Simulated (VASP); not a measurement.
Input of a VASP 6.6.1 run:

File INCAR:

```
ALGO = Normal
DIPOL = 0.5 0.5 0.296
EDIFF = 1E-6
ENCUT = 400
GGA = PE
GGA_COMPAT = F
IDIPOL = 3
ISIF = 2
ISMEAR = 0
IVDW = 12
LASPH = T
LCHARG = F
LDIPOL = T
LREAL = F
LWAVE = F
NBANDS = 18
NELM = 120
NELMDL = -8
PREC = Accurate
SIGMA = 0.05
```

Contents of KPOINTS:

```
k-points
0
Gamma
  6 6 1
```

File POSCAR:

```
InAsH2
1.0
    4.3353547912      0.0000000000      0.0000000000
   -2.1676773956      3.7545273836      0.0000000000
    0.0000000000      0.0000000000     18.6695326066
In As H
1 1 2
Direct
    0.3333333333      0.6666666667      0.2501151317
    0.6666666667      0.3333333333      0.2142528195
   -0.1672296813      0.0000000000      0.3599197017
    0.1672296813      0.0000000000      0.3599197017
```

Potentials or basis: VASP PAW PBE potentials, release 64 (In_d, As, H).

Command:

```bash
$ cat potpaw_PBE.64/In_d/POTCAR potpaw_PBE.64/As/POTCAR potpaw_PBE.64/H/POTCAR > POTCAR
$ mpirun -np 1 vasp_std > vasp.out
```

**Question.** What does it give for the largest force?

**Answer.** 3.331 eV/Å.

**Question.** Estimate the dispersion energy per atom.

**Answer.** -0.104 eV.

**Question.** Estimate the band gap on the k mesh.

**Answer.** 0.85 eV (least direct gap 0.88 eV).

Forces on the atoms (eV/Å):
```
In   0.000  0.097  0.327
As   0.000 -0.122 -0.095
H    3.329  0.013 -0.116
H   -3.329  0.013 -0.116
```

Caveat: spin-orbit coupling is left out, which moves the levels of the heavy elements.

Run time: the PBE+D3(BJ) single point behind this (4 atoms in its input) took 1.8 min (wall time) on one MPI rank of Intel Xeon 8481C. The host was shared with other jobs, which can slow a run.
